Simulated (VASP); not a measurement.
A run of VASP 6.6.1 is set up as follows.

File INCAR:

```
  PREC = Accurate
  ENCUT = 500
  EDIFF = 1E-7
  ISMEAR = 0
  SIGMA = 0.02
  LREAL = False
  LASPH = True
  NELM = 120
  ALGO = Normal
  ISIF = 3
  LWAVE = False
  LCHARG = False
  IBRION = 2
  NSW = 100
  EDIFFG = -0.002
  GGA_COMPAT = False
  NELMIN = 4
```

KPOINTS

```
Automatic mesh
0
Gamma
  8 8 8
```

The input POSCAR:

```
TePb
1.0
    0.0000000000      3.1907804017      3.1907804017
    3.1907804017      0.0000000000      3.1907804017
    3.1907804017      3.1907804017      0.0000000000
Te Pb
1 1
Direct
    0.5000000000      0.5000000000      0.5000000000
    0.0000000000      0.0000000000      0.0000000000
```

Potentials or basis: VASP PAW LDA potentials, release 64 (Te, Pb_d).

The run is started by

```console
$ cat potpaw_LDA.64/Te/POTCAR potpaw_LDA.64/Pb_d/POTCAR > POTCAR
$ mpirun -np 1 vasp_std > vasp.out
```

Question: Estimate the band gap on the k mesh.

Answer: 0.56 eV.

Question: Estimate the relaxed cell.

Answer: a = 4.514 Å, b = 4.514 Å, c = 4.514 Å, α = 60.00°, β = 60.00°, γ = 60.00°.

Final structure:
```
Te Pb
1.0
     0.00000    3.19218    3.19218
     3.19218    0.00000    3.19218
     3.19218    3.19218    0.00000
Te Pb
1 1
Direct
  0.50000 0.50000 0.50000
  0.00000 0.00000 0.00000
```

Caveat: spin-orbit coupling is left out, which moves the levels of the heavy elements. A k mesh can miss the band edges.

The LDA cell relaxation behind this (2 atoms in its input) took 34 s (wall time) on one MPI rank of Intel Xeon 8481C. The host was shared with other jobs.
